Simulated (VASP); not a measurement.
# Al16N16F (a cell with a defect) in VASP: further runs, part 2 of 2

VASP 6.6.1. Earlier steps stand in the parts before.

## Step 4: Single point, HSE06

Input file POSCAR:

```
Al16N16F
1.0
    6.2595139128      0.0000000578      0.0000000000
   -3.1297570064      5.4208980350      0.0000000000
    0.0000000000      0.0000000000     10.0348065929
Al N F
16 16 1
Direct
    0.3352643381      0.1696198259      0.2513220941
    0.1684962602      0.3319997706      0.5047629820
    0.3327969028      0.1631671916      0.7515110977
    0.1662289992      0.3358340509      0.9968657023
    0.3324086899      0.6652494577      0.2547728464
    0.1672788814      0.8323138654      0.5050508905
    0.3296986704      0.6620051996      0.7491408601
    0.1656341787      0.8352888793      0.9964912225
    0.8355598902      0.1637718772      0.2490311908
    0.6681743299      0.3321780613      0.5064767772
    0.8338228774      0.1625647960      0.7526619030
    0.6669386710      0.3355088010      1.0021393311
    0.8315053068      0.6687325565      0.2519048525
    0.6647831008      0.8299928750      0.5041879021
    0.8334718297      0.6642174451      0.7522731901
    0.6609983710      0.8325106627      0.9977608636
    0.3431373279      0.1714816021      0.4503587537
    0.1826445569      0.3508908751      0.1838559429
    0.3340548091      0.1705273002      0.9409593681
    0.1674724655      0.3276760180      0.6935763223
    0.3314684313      0.6656320250      0.4441901191
    0.1835006443      0.8325679205      0.1849643849
    0.3285965425      0.6679327858      0.9371409961
    0.1668723994      0.8293545005      0.6938032623
    0.8311153259      0.1684600288      0.4490482581
    0.6732697802      0.3351644863      0.1933780783
    0.8307546903      0.1684285704      0.9418191641
    0.6692213390      0.3277936628      0.6963693815
    0.8286024642      0.6579840642      0.4500889021
    0.6498993477      0.8254449014      0.1842602713
    0.8303722365      0.6689837264      0.9417337371
    0.6663895965      0.8277411586      0.6942947289
    0.0010315117     -0.0019155754      0.3096189879
```

Input file INCAR.step1:

```
SYSTEM = Al16N16F
  ALGO = Normal
  EDIFF = 1E-5
  ENCUT = 520
  GGA = PE
  GGA_COMPAT = .False.
  ISIF = 2
  ISMEAR = -1
  ISYM = -1
  LASPH = .True.
  LCHARG = .False.
  LREAL = Auto
  LWAVE = .True.
  NBANDS = 90
  NELECT = 134.0
  NELM = 120
  PREC = Accurate
  SIGMA = 0.01
```

Input file INCAR.step2:

```
SYSTEM = Al16N16F
  ALGO = Normal
  EDIFF = 1E-6
  ENCUT = 520
  GGA = PE
  GGA_COMPAT = .False.
  HFSCREEN = 0.2079
  ISIF = 2
  ISMEAR = -1
  ISTART = 1
  ISYM = -1
  LASPH = .True.
  LCHARG = .False.
  LHFCALC = .True.
  LREAL = Auto
  LWAVE = .False.
  NBANDS = 90
  NELECT = 134.0
  NELM = 120
  PREC = Accurate
  PRECFOCK = Fast
  SIGMA = 0.01
```

Input file KPOINTS:

```
explicit points
1
Reciprocal
  0.25000000   0.25000000   0.25000000 1
```

Started as:

```bash
> cat potpaw_PBE.64/Al/POTCAR potpaw_PBE.64/N/POTCAR potpaw_PBE.64/F/POTCAR > POTCAR
> cp INCAR.step1 INCAR
> mpirun -np 1 vasp_std > vasp.out
> cp INCAR.step2 INCAR
> mpirun -np 1 vasp_std > vasp.out
```

Run time: 14 min. Hardware: 1 thread of Intel Xeon 8259CL, shared host; peak memory 0.61 GiB.

The run converged. Its results:

| Item | Value |
| --- | --- |
| Free energy | -289.9289 eV |
| Largest force | 0.181 eV/Å |

Forces in eV/Å, atoms in the order of the input:
```
Al  -0.121 -0.002  0.071
Al   0.039  0.000  0.060
Al  -0.015  0.001  0.013
Al  -0.004 -0.010 -0.078
Al   0.022 -0.060  0.031
Al   0.014  0.008  0.069
Al  -0.019  0.010  0.027
Al  -0.022 -0.010 -0.157
Al   0.077 -0.061  0.000
Al  -0.039  0.000  0.034
Al  -0.010  0.011  0.041
Al   0.015 -0.015 -0.072
Al  -0.095  0.062  0.094
Al   0.010 -0.022  0.046
Al   0.000  0.015  0.041
Al   0.009 -0.004 -0.078
N   -0.014 -0.015 -0.067
N    0.020  0.012  0.079
N   -0.014 -0.007  0.061
N    0.001  0.001 -0.049
N   -0.004  0.014 -0.082
N    0.062  0.065  0.081
N    0.002  0.015  0.063
N    0.003 -0.003 -0.046
N    0.037 -0.030 -0.019
N    0.004  0.000  0.023
N    0.004  0.002  0.028
N    0.004 -0.003 -0.041
N    0.005  0.017 -0.052
N    0.003  0.043  0.052
N    0.005  0.020  0.043
N    0.006  0.011 -0.049
F    0.016 -0.065 -0.169
```

Levels at points of the mesh, in eV from the Fermi level:
| k point | band 64 | band 65 | band 66 | band 67 | band 68 | band 69 | band 70 | band 71 |
| --- | --- | --- | --- | --- | --- | --- | --- | --- |
| (0.25, 0.25, 0.25) | -0.55 | -0.43 | -0.33 | -0.26 | 0.50 | 7.22 | 7.69 | 7.91 |

Caveat: the cell carries a net charge on a neutralising background, which shifts energy and pressure; the cell is charged against a uniform background, so pressure and absolute levels hang on convention; the PAW data sets were made with another functional, which shifts forces and pressure a little.

## Step 5: Single point, PBE, collinear spin

Input file INCAR:

```
SYSTEM = Al16N16F
ALGO = Normal
EDIFF = 1E-6
ENCUT = 520
GGA = PE
GGA_COMPAT = .FALSE.
ISIF = 2
ISMEAR = 0
ISPIN = 2
ISYM = -1
LASPH = .TRUE.
LCHARG = .FALSE.
LORBIT = 11
LREAL = Auto
LWAVE = .FALSE.
MAGMOM = 0 0 0 0 0 0 0 0 0 0 0 0 0 0 0 0 0.02 0.04 0.02 0.01 0 0.28 0.05 0 0.08 0.02 0.01 0.04 0.04 0.1 0.01 0.02 0.12
NBANDS = 94
NELM = 200
NUPDOWN = 1.0
PREC = Accurate
SIGMA = 0.01
```

KPOINTS is that of step 4.

Input file POSCAR:

```
Al16N16F
1.0
    6.2595139092      0.0000000618      0.0000000000
   -3.1297570081      5.4208980298      0.0000000000
    0.0000000000      0.0000000000     10.0348065900
Al N F
16 16 1
Direct
    0.3328895561      0.1713403032      0.2519740538
    0.1679476025      0.3314318618      0.5026785381
    0.3328129796      0.1666517929      0.7506245745
    0.1661863127      0.3396930416      0.9974750140
    0.3313358835      0.6636097869      0.2522499341
    0.1655554048      0.8330230552      0.5028177493
    0.3308544143      0.6660147625      0.7478456130
    0.1643111874      0.8368622886      0.9940237980
    0.8363490143      0.1630333003      0.2492918277
    0.6672933628      0.3294559764      0.5072491155
    0.8332452367      0.1653933781      0.7518656011
    0.6653304398      0.3354247225      1.0012844974
    0.8266283704      0.6653073609      0.2523940877
    0.6659187883      0.8300070278      0.5024841313
    0.8319947857      0.6656690269      0.7507625973
    0.6600920816      0.8342432388      0.9967857785
    0.3445266920      0.1728225626      0.4480985637
    0.1753152255      0.3492228214      0.1826132760
    0.3316527150      0.1721388188      0.9395521933
    0.1667480005      0.3309288575      0.6915167712
    0.3309716819      0.6662263937      0.4420700358
    0.1795070654      0.8303342832      0.1820381003
    0.3286560878      0.6707482488      0.9348319246
    0.1661938604      0.8322318827      0.6918281326
    0.8301494140      0.1678104823      0.4457761881
    0.6690231584      0.3330713040      0.1911005847
    0.8303566808      0.1698780102      0.9401406134
    0.6680925402      0.3302905269      0.6957364874
    0.8249388391      0.6527181455      0.4486557274
    0.6476516385      0.8259754549      0.1821743012
    0.8288127500      0.6697523838      0.9398703103
    0.6665296872      0.8310003229      0.6918315603
    0.0015017294     -0.0091936965      0.3081188662
```

Started as:

```bash
> cat potpaw_PBE.64/Al/POTCAR potpaw_PBE.64/N/POTCAR potpaw_PBE.64/F/POTCAR > POTCAR
> mpirun -np 1 vasp_std > vasp.out
```

Wall time 6.8 min (1 thread of Intel Xeon 8259CL, shared host); peak memory 0.58 GiB.

The run converged. Its results:

```yaml
Free_energy: -241.3808 eV
Pressure: 4.6 GPa
Largest_force: 0.035 eV/Å
Net_moment: 1.00 μB per cell
Site_moments: Al -0.00, +0.00, +0.01 (each value once); N +0.02, +0.04, +0.01, +0.00, +0.24, +0.07, +0.03, +0.08 (each value once); F +0.11 μB
Valence_electrons_inside_the_program's_atomic_spheres: Al 0.76, 0.81, 0.84, 0.80, 0.82, 0.86, 0.75 (each value once); N 3.85, 3.86, 3.84, 3.83, 3.79 (each value once); F 6.23
```

Forces in eV/Å, atoms in the order of the input:
```
Al   0.015  0.010  0.017
Al  -0.002 -0.002  0.002
Al  -0.008  0.008  0.004
Al   0.002  0.004 -0.005
Al   0.002  0.014  0.011
Al  -0.001  0.002 -0.009
Al   0.000 -0.008  0.003
Al  -0.003 -0.001  0.001
Al  -0.011  0.004  0.002
Al  -0.003 -0.005  0.006
Al   0.001  0.002  0.003
Al  -0.007  0.011 -0.011
Al  -0.006 -0.033  0.009
Al   0.003  0.001 -0.004
Al  -0.003  0.003  0.004
Al   0.002 -0.014  0.000
N    0.005 -0.016 -0.012
N    0.005 -0.003 -0.002
N   -0.006  0.012 -0.006
N    0.002  0.005  0.002
N   -0.007  0.011 -0.014
N   -0.001  0.001  0.014
N    0.004 -0.011 -0.013
N    0.003 -0.004 -0.001
N    0.004 -0.007  0.001
N    0.004  0.000  0.007
N    0.006  0.006 -0.010
N    0.005 -0.001 -0.003
N    0.003  0.016 -0.014
N   -0.005 -0.005  0.010
N   -0.007 -0.004 -0.003
N    0.000 -0.006  0.000
F    0.005  0.009  0.009
```

Stress tensor (GPa, compression positive):
```
 4.30 -3.24  1.35
-3.24  1.29 -0.57
 1.35 -0.57  8.11
```

Caveat: the total moment is fixed, so each spin has its own Fermi level and the state may be an excited one.

## Step 6: Single point, PBE, collinear spin

INCAR is that of step 5.

KPOINTS is that of step 5.

Input file POSCAR:

```
Al16N16F
1.0
    6.2595139092      0.0000000618      0.0000000000
   -3.1297570081      5.4208980298      0.0000000000
    0.0000000000      0.0000000000     10.0348065900
Al N F
16 16 1
Direct
    0.3328895312      0.1713402671      0.2519740503
    0.1679475956      0.3314318722      0.5026785393
    0.3328129823      0.1666517630      0.7506245647
    0.1661862975      0.3396929904      0.9974750088
    0.3313358688      0.6636098116      0.2522499305
    0.1655554140      0.8330230680      0.5028177473
    0.3308544194      0.6660147623      0.7478456075
    0.1643112018      0.8368622564      0.9940238243
    0.8363489974      0.1630333054      0.2492918244
    0.6672933504      0.3294560070      0.5072491153
    0.8332452288      0.1653933668      0.7518655872
    0.6653304534      0.3354247085      1.0012844957
    0.8266284219      0.6653074183      0.2523940813
    0.6659187786      0.8300070537      0.5024841253
    0.8319948094      0.6656690374      0.7507625926
    0.6600920984      0.8342432250      0.9967857788
    0.3445266695      0.1728225505      0.4480985649
    0.1753152530      0.3492228207      0.1826132787
    0.3316527135      0.1721387677      0.9395521934
    0.1667480005      0.3309288443      0.6915167612
    0.3309716816      0.6662264163      0.4420700306
    0.1795070122      0.8303342656      0.1820381251
    0.3286560846      0.6707482272      0.9348319239
    0.1661938802      0.8322318790      0.6918281194
    0.8301493874      0.1678104961      0.4457762047
    0.6690231636      0.3330713091      0.1911005861
    0.8303566805      0.1698779780      0.9401406139
    0.6680925405      0.3302905127      0.6957364808
    0.8249388558      0.6527182071      0.4486557126
    0.6476516578      0.8259754366      0.1821743127
    0.8288127848      0.6697523828      0.9398703151
    0.6665296812      0.8310003235      0.6918315482
    0.0015016911     -0.0091936030      0.3081189032
```

Potentials or basis: VASP PAW PBE potentials, release 64 (Al, N, F).

Started as:

```bash
> cat potpaw_PBE.64/Al/POTCAR potpaw_PBE.64/N/POTCAR potpaw_PBE.64/F/POTCAR > POTCAR
> mpirun -np 1 vasp_std > vasp.out
```

It took 8.3 min on 1 thread of Intel Xeon 8259CL, shared host; peak memory 0.57 GiB.

Results (log left out):

* Free energy: -241.3808 eV
* Pressure: 4.6 GPa
* Largest force: 0.035 eV/Å
* Net moment: 1.00 μB per cell
* Site moments: Al -0.00, +0.00, +0.01 (each value once); N +0.02, +0.04, +0.01, +0.00, +0.24, +0.07, +0.03, +0.08 (each value once); F +0.11 μB
* Valence electrons inside the program's atomic spheres: Al 0.76, 0.81, 0.84, 0.80, 0.82, 0.86, 0.75 (each value once); N 3.85, 3.86, 3.84, 3.83, 3.79 (each value once); F 6.23

Forces on the atoms (eV/Å):
```
Al   0.015  0.010  0.017
Al  -0.002 -0.002  0.002
Al  -0.008  0.008  0.004
Al   0.002  0.004 -0.005
Al   0.002  0.014  0.011
Al  -0.001  0.002 -0.009
Al   0.000 -0.008  0.003
Al  -0.003 -0.001  0.001
Al  -0.011  0.004  0.002
Al  -0.003 -0.005  0.006
Al   0.001  0.002  0.003
Al  -0.007  0.011 -0.011
Al  -0.006 -0.033  0.009
Al   0.003  0.001 -0.004
Al  -0.003  0.003  0.004
Al   0.002 -0.014  0.000
N    0.005 -0.016 -0.012
N    0.005 -0.003 -0.002
N   -0.006  0.012 -0.006
N    0.002  0.005  0.002
N   -0.007  0.011 -0.014
N   -0.001  0.001  0.014
N    0.004 -0.011 -0.013
N    0.003 -0.004 -0.001
N    0.004 -0.007  0.001
N    0.004  0.000  0.007
N    0.006  0.006 -0.010
N    0.005 -0.001 -0.003
N    0.003  0.016 -0.014
N   -0.005 -0.005  0.010
N   -0.007 -0.004 -0.003
N    0.000 -0.006  0.000
F    0.005  0.009  0.009
```

Stress tensor (GPa, compression positive):
```
 4.30 -3.24  1.35
-3.24  1.29 -0.57
 1.35 -0.57  8.11
```

Caveat: the total moment is fixed, so each spin has its own Fermi level and the state may be an excited one.
